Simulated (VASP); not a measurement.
# CsAcSe2 (R-3m) in VASP: a series of runs, part 2 of 2

VASP 6.6.1.

### Step 4. Relaxation of shape and atoms at fixed volume, PBEsol

Contents of INCAR:

```
SYSTEM = CsAcSe2
PREC     = Accurate       ! precision mode
ENCUT    = 600            ! plane-wave cutoff, eV
EDIFF    = 1E-7           ! SCF threshold, eV
ISMEAR   = 0              ! smearing method
SIGMA    = 0.05           ! smearing width, eV
LREAL    = .False.        ! projectors in reciprocal space
LASPH    = .True.         ! aspherical terms in the spheres
NELM     = 100            ! most SCF steps
ALGO     = Normal         ! electronic algorithm
ISIF     = 4              ! what is computed and relaxed
LWAVE    = .False.        ! write WAVECAR
LCHARG   = .False.        ! write CHGCAR
GGA      = PS             ! functional
IBRION   = 2              ! ionic algorithm
NSW      = 60             ! ionic steps
EDIFFG   = -0.01          ! ionic threshold
```

Contents of KPOINTS:

```
Automatic mesh
0
Gamma
  6 6 6
  0 0 0
```

Contents of POSCAR:

```
CsAcSe2
1.0
    2.2857742375      1.3196923713      8.2572771761
   -2.2857742375      1.3196923713      8.2572771761
    0.0000000000     -2.6393847426      8.2572771761
Cs Ac Se
1 1 2
Direct
    0.5000000000      0.5000000000      0.5000000000
    0.0000000000      0.0000000000      0.0000000000
    0.2672083770      0.2672083770      0.2672083770
    0.7327916230      0.7327916230      0.7327916230
```

Potentials or basis: VASP PAW PBE potentials, release 64 (Cs_sv, Ac, Se).

On the command line:

```bash
$ cat potpaw_PBE.64/Cs_sv/POTCAR potpaw_PBE.64/Ac/POTCAR potpaw_PBE.64/Se/POTCAR > POTCAR
$ mpirun -np 1 vasp_std > vasp.out
```

OUTCAR:

```text
SYSTEM = CsAcSe2
   PREC = Accurate
   ENCUT = 600
   EDIFF = 1E-7
   ISMEAR = 0
   LREAL = .False.
   LASPH = .True.
   NELM = 100
   ISIF = 4
   GGA = PS
   IBRION = 2
   NSW = 60
   EDIFFG = -0.01

 ion  position               nearest neighbor table
   1  0.500  0.500  0.500-
   2  0.000  0.000  0.000-   4 3.11   3 3.11   4 3.11   4 3.11   3 3.11   3 3.11
   3  0.267  0.267  0.267-   2 3.11   2 3.11   2 3.11
   4  0.733  0.733  0.733-   2 3.11   2 3.11   2 3.11

  LATTYP: Found a trigonal (rhomboedric) cell.
 ALAT       =     8.6688510301
 COS(alpha) =     0.8609491708

  Lattice vectors:

 A1 = (   2.2857742375,   1.3196923713,   8.2572771761)
 A2 = (  -2.2857742375,   1.3196923713,   8.2572771761)
 A3 = (   0.0000000000,  -2.6393847426,   8.2572771761)

Analysis of symmetry for initial positions (statically):
=====================================================================
 Subroutine PRICEL returns:
 Original cell was already a primitive cell.

 Routine SETGRP: Setting up the symmetry group for a
 trigonal (rhombohedral) supercell.

 Subroutine GETGRP returns: Found 12 space group operations
 (whereof 12 operations were pure point group operations)
 out of a pool of 12 trial point group operations.

The static configuration has the point symmetry D_3d.

Analysis of symmetry for dynamics (positions and initial velocities):
=====================================================================
 Subroutine PRICEL returns:
 Original cell was already a primitive cell.

 Routine SETGRP: Setting up the symmetry group for a
 trigonal (rhombohedral) supercell.

 Subroutine GETGRP returns: Found 12 space group operations
 (whereof 12 operations were pure point group operations)
 out of a pool of 12 trial point group operations.

[... 117 lines left out ...]
   EMIN   =  10.00;   EMAX   =-10.00  energy-range for DOS
[... 5 lines left out ...]
     AMIX     =   0.40;   BMIX     =  1.00
     AMIX_MAG =   1.60;   BMIX_MAG =  1.00
  volume/ion in A,a.u.               =      37.36       252.13
  Fermi-wavevector in a.u.,A,eV,Ry     =   0.979400  1.850798 13.051040  0.959224
  Thomas-Fermi vector in A             =   2.110250
   LORBIT       =      0    0 simple, 1 ext, 2 COOP (PROOUT), +10 PAW based schemes
   GGA     = PS    functional components
   LHFCALC =     F    Hartree Fock is set to
   AEXX    =    0.0000 exact exchange contribution
   IVDW    =     0    specifies the selected vdW correction
   LEPSILON=     F    determine dielectric tensor
   LRPA    =     F    only Hartree local field effects (RPA)
 conjugate gradient relaxation of ions
 non-spin polarized calculation
 Gauss-broadening in eV      SIGMA  =   0.05
  energy-cutoff  :      600.00
  volume of cell :      149.45
 maximum number of plane-waves:      5018
 NGX is ok and might be reduce to    70
   NGX = 35   NGY = 35   NGZ = 35

 number of electron      31.9999999 magnetization

 Free energy of the ion-electron system (eV)
  ---------------------------------------------------
  ext. energy  EPLUGINS =         0.00000000
  ---------------------------------------------------
  free energy    TOTEN  =       -20.26926119 eV

  energy without entropy =      -20.26926119  energy(sigma->0) =      -20.26926119

 E-fermi :   2.2007     XC(G=0):  -8.6655

 val. band max:        1.8771830138   @ k =   0.0000   0.0000   0.0000
 cond. band min:       4.1312662822   @ k =   0.5000   0.5000  -0.0000
 fundamental gap:      2.2540832685
 Fermi energy:         2.2007468779

 k-point     1 :       0.0000    0.0000    0.0000
  band No.  band energies     occupation
      1     -31.7724      2.00000
      2     -18.7046      2.00000
      3     -11.9869      2.00000
      4     -11.4327      2.00000
      5     -11.4327      2.00000
      6      -9.0972      2.00000
[... 541 lines left out ...]
     19       6.9431      0.00000
     20       7.2720      0.00000

 [... further k-points ...]

------------------------ aborting loop because EDIFF is reached ----------------------------------------

  FORCE on cell =-STRESS in cart. coord.  units (eV):
  Direction    XX          YY          ZZ          XY          YZ          ZX
  --------------------------------------------------------------------------------------
  -------------------------------------------------------------------------------------
  Total        0.0161648      0.0161648      0.0656742      0.0000000      0.0000000      0.0000000
  in kB        0.1732952      0.1732952      0.7040622      0.0000000      0.0000000      0.0000000
  external PRESSURE =       0.3502176 kB  Pullay stress =       0.0000000 kB

 VOLUME and BASIS-vectors are now :
 -----------------------------------------------------------------------------
  energy-cutoff  :      600.00
  volume of cell :      149.45
      direct lattice vectors                 reciprocal lattice vectors
     2.285774238  1.319692371  8.257277176     0.218744263  0.126292059  0.040368432
    -2.285774238  1.319692371  8.257277176    -0.218744263  0.126292059  0.040368432
     0.000000000 -2.639384743  8.257277176     0.000000000 -0.252584118  0.040368432

 POSITION                                       TOTAL-FORCE (eV/Angst)
 -----------------------------------------------------------------------------------
      0.00000      0.00000     12.38592        -0.000000      0.000000      0.000000
      0.00000      0.00000      0.00000         0.000000      0.000000     -0.000000
      0.00000      0.00000      6.61924         0.000000     -0.000000      0.004832
      0.00000      0.00000     18.15259         0.000000     -0.000000     -0.004832
 -----------------------------------------------------------------------------------
    total drift:                               -0.000000     -0.000000     -0.000000

  FREE ENERGIE OF THE ION-ELECTRON SYSTEM (eV)
  ---------------------------------------------------
  free  energy   TOTEN  =       -20.2692611876 eV

  energy  without entropy=      -20.2692611876  energy(sigma->0) =      -20.26926119

 reached required accuracy - stopping structural energy minimisation
```

It took 5.8 min on 1 thread of AMD EPYC 9R45 (Zen 5), shared host; peak memory 0.76 GiB.

Results:

| Item | Value |
| --- | --- |
| Free energy | -20.2693 eV |
| Pressure after relaxing | 0.0 GPa |
| Largest force after relaxing | 0.005 eV/Å |
| Band gap on the k mesh | 2.25 eV (least direct gap 2.41 eV) |

Forces in eV/Å, atoms in the order of the input:
```
Cs   0.000  0.000  0.000
Ac   0.000  0.000  0.000
Se   0.000  0.000  0.005
Se   0.000  0.000 -0.005
```

Final structure:
```xyz
4
Lattice="2.2858 1.3197 8.2573 -2.2858 1.3197 8.2573 0.0000 -2.6394 8.2573" Properties=species:S:1:pos:R:3 pbc="T T T"
Cs    0.0000    0.0000   12.3859
Ac    0.0000    0.0000    0.0000
Se    0.0000    0.0000    6.6192
Se    0.0000    0.0000   18.1526
```

Caveat: the relaxation stopped at its first step, so nothing moved; the PAW data sets were made with another functional, which shifts forces and pressure a little; spin-orbit coupling is left out, which moves the levels of the heavy elements. A k mesh can miss the band edges.

### Step 5. Single point, PBEsol (38.83 Å³/atom)

This run uses another cell than the first one, of 38.83 Å³/atom.

Contents of INCAR:

```
  PREC = Accurate
  ENCUT = 520
  EDIFF = 1E-7
  ISMEAR = 0
  SIGMA = 0.05
  LREAL = False
  LASPH = True
  NELM = 100
  ALGO = Normal
  ISIF = 2
  LWAVE = False
  LCHARG = False
  GGA = PS
  NBANDS = 24
```

Contents of KPOINTS:

```
regular mesh
0
Gamma
  6 6 6
```

Contents of POSCAR:

```
CsAcSe2
1.0
    2.3123578297      1.3350404154      8.3854432722
   -2.3123578297      1.3350404154      8.3854432722
    0.0000000000     -2.6700808308      8.3854432722
Cs Ac Se
1 1 2
Direct
    0.5000000000      0.5000000000      0.5000000000
    0.0000000000      0.0000000000      0.0000000000
    0.2684662434      0.2684662434      0.2684662434
    0.7315337566      0.7315337566      0.7315337566
```

On the command line:

```bash
$ cat potpaw_PBE.64/Cs_sv/POTCAR potpaw_PBE.64/Ac/POTCAR potpaw_PBE.64/Se/POTCAR > POTCAR
$ mpirun -np 1 vasp_std > vasp.out
```

It took 7.1 min on 1 thread of AMD EPYC 9R45 (Zen 5), shared host; peak memory 0.75 GiB.

It converged, with:

| Quantity | Value |
| --- | --- |
| Free energy | -20.2495 eV |
| Pressure | -1.1 GPa |
| Band gap on the k mesh | 2.31 eV (least direct gap 2.50 eV) |

Levels at points of the mesh, in eV from the valence-band top:
| k point | band 14 | band 15 | band 16 | band 17 | band 18 | band 19 |
| --- | --- | --- | --- | --- | --- | --- |
| (0.00, 0.00, 0.00) | -0.13 | 0.00 | 0.00 | 2.75 | 3.56 | 3.64 |
| (0.50, 0.00, 0.00) | -0.74 | -0.58 | -0.33 | 2.87 | 3.64 | 5.03 |
| (0.50, 0.50, 0.00) | -0.64 | -0.19 | -0.19 | 2.31 | 4.60 | 4.87 |
| (0.50, 0.50, 0.50) | -0.77 | -0.10 | -0.10 | 3.46 | 3.61 | 3.76 |

Caveat: the PAW data sets were made with another functional, which shifts forces and pressure a little; spin-orbit coupling is left out, which moves the levels of the heavy elements.

### Step 6. Overview

| task | cell | cutoff (eV) | gap on the mesh (eV) | pressure (GPa) |
| --- | --- | --- | --- | --- |
| single point | a = 8.672 Å, angles 30.5°, 4 atoms, atomic positions A | 520 | 2.25 | 0.1 |
| single point | a = 8.669 Å, angles 30.6°, 4 atoms, atomic positions A | 520 | 2.25 | 0.0 |
| relaxation of shape and atoms at fixed volume | relaxed from a = 8.669 Å, angles 30.6°, 4 atoms, atomic positions A | 600 | 2.25 | 0.0 |
| single point | a = 8.800 Å, angles 30.5°, 4 atoms, atomic positions B | 520 | 2.31 | -1.1 |

Alike in all rows: level PBEsol; potentials or basis VASP PAW PBE potentials, release 64 (Cs_sv, Ac, Se); no spin polarisation; k mesh 6 × 6 × 6; smearing gaussian 0.05 eV.

Caveats: the PAW data sets were made with another functional, which shifts forces and pressure a little; spin-orbit coupling is left out, which moves the levels of the heavy elements; the relaxation stopped at its first step, so nothing moved (at least some runs).

Absolute energies hang on the potentials; compare differences alone.
